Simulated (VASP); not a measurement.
Crystal: ZnSe.

```
Zn Se
1.0
     0.00887    2.83597    2.86583
     5.62254    2.95811   -2.97023
    -5.57744    2.89527   -2.94287
Zn Se
4 4
Direct
  0.99947 0.99012 0.98409
  0.48366 0.48964 0.98602
  0.50883 0.00345 0.48635
  0.98304 0.47137 0.49693
  0.46630 0.12426 0.88962
  0.01367 0.65774 0.87263
  0.02507 0.14361 0.39005
  0.51998 0.61982 0.39431
```

* Program: VASP 6.6.1
* Task: relaxation of cell and atoms
* Functional: PBE
* Potentials or basis: VASP PAW PBE potentials, release 64 (Zn, Se)
* Cutoff: 600 eV
* k mesh: 4 × 2 × 2
* Occupations: gaussian, width 0.1 eV
* Spin: no spin polarisation

At the start: pressure 2.7 GPa; volume 23.48 Å³/atom.

Q: Where does the relaxation end?

A: Over 20 steps the energy falls by 139.2 meV/atom and the volume is 23.66 Å³/atom (+0.8 %); space group P1 (No. 1, to 0.1 Å) before, F-43m (No. 216, to 0.1 Å).

The path:
```csv
step,energy change (eV),largest force (eV/Å),pressure (GPa),volume (Å³)
1,0.0000,2.6638,2.66,187.84
2,-0.7838,0.7311,-2.27,198.54
3,-0.7862,0.6964,-2.44,199.24
4,-1.0285,0.4291,-0.37,190.56
5,-1.0539,0.3252,0.63,187.18
6,-1.0937,0.1838,0.09,188.84
7,-1.0971,0.1739,-0.09,189.51
8,-1.1050,0.1127,-0.05,189.43
9,-1.1066,0.0973,-0.07,189.37
10,-1.1086,0.0488,0.05,189.00
11,-1.1089,0.0555,0.13,188.77
12,-1.1100,0.0508,-0.02,189.30
13,-1.1101,0.0539,-0.12,189.63
14,-1.1110,0.0482,-0.04,189.50
15,-1.1117,0.0444,0.01,189.35
16,-1.1121,0.0592,0.05,189.06
17,-1.1129,0.0442,0.04,189.09
18,-1.1133,0.0311,0.03,189.13
19,-1.1133,0.0291,0.03,189.14
20,-1.1135,0.0196,-0.02,189.26
```

Final structure:
```
Zn Se
1.0
     0.00052    2.87962    2.87691
     5.71540    2.87574   -2.87311
    -5.71196    2.87890   -2.88069
Zn Se
4 4
Cartesian
  0.0022 0.0024 -0.0003
  2.8578 2.8719 -0.0067
  2.8567 5.7547 -2.8743
  -0.0038 2.8832 -2.8683
  -4.2792 4.3201 -1.4417
  -1.4224 7.1912 -1.4467
  -1.4278 4.3159 1.4399
  1.4306 4.3203 -1.4326
```

Caveat: the k points lie up to 0.47 Å⁻¹ apart in the final cell.

Run time: the PBE cell relaxation behind this (8 atoms in its input) needed 25 min on one MPI rank of Intel Xeon Platinum 8259CL (Skylake/Cascade Lake). Launch command: `mpirun -np 1 vasp_std > vasp.out`. The host was shared with other jobs.
